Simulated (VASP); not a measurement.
Wanted: the native input for a VASP 6.6.1 run.

- Task: single point
- Functional: PBE
- Dispersion: D3(BJ)
- Potentials or basis: VASP PAW PBE potentials, release 64 (Fr_sv, Cl)
- Cutoff: 500 eV
- k mesh: 6 × 6 × 6
- Occupations: gaussian, width 0.05 eV
- Spin: no spin polarisation
- Dipole correction: no
- Further INCAR settings: ALGO = Normal; EDIFF = 1e-06; NBANDS = 15

The structure of FrCl lies in POSCAR:

```
FrCl
1.0
    0.0000000000      3.6142668521      3.6142668521
    3.6142668521      0.0000000000      3.6142668521
    3.6142668521      3.6142668521      0.0000000000
Fr Cl
1 1
Direct
    0.5000000000      0.5000000000      0.5000000000
    0.0000000000      0.0000000000      0.0000000000
```

One way to write it, as run:

INCAR

```
PREC = Accurate
ENCUT = 500
EDIFF = 1E-6
ISMEAR = 0
SIGMA = 0.05
LREAL = F
LASPH = T
NELM = 120
ALGO = Normal
ISIF = 2
LWAVE = F
LCHARG = T
GGA = PE
IVDW = 12
LELF = T
LVHAR = T
NBANDS = 15
GGA_COMPAT = F
```

KPOINTS

```
Automatic mesh
0
Gamma
  6 6 6
```

Potentials or basis: VASP PAW PBE potentials, release 64 (Fr_sv, Cl).

Command:

```bash
$ cat potpaw_PBE.64/Fr_sv/POTCAR potpaw_PBE.64/Cl/POTCAR > POTCAR
$ mpirun -np 1 vasp_std > vasp.out
```

Results of the run:

```json
{
  "Pressure": "-0.6 GPa",
  "Band gap on the k mesh": "4.22 eV (least direct gap 4.35 eV)",
  "Dispersion energy per atom": "-0.163 eV"
}
```

Caveat: three body term missing; spin-orbit coupling is left out, which moves the levels of the heavy elements.

Wall time 64 s on 1 thread of Intel Xeon 8259CL, on a shared host, peak memory 0.27 GiB.
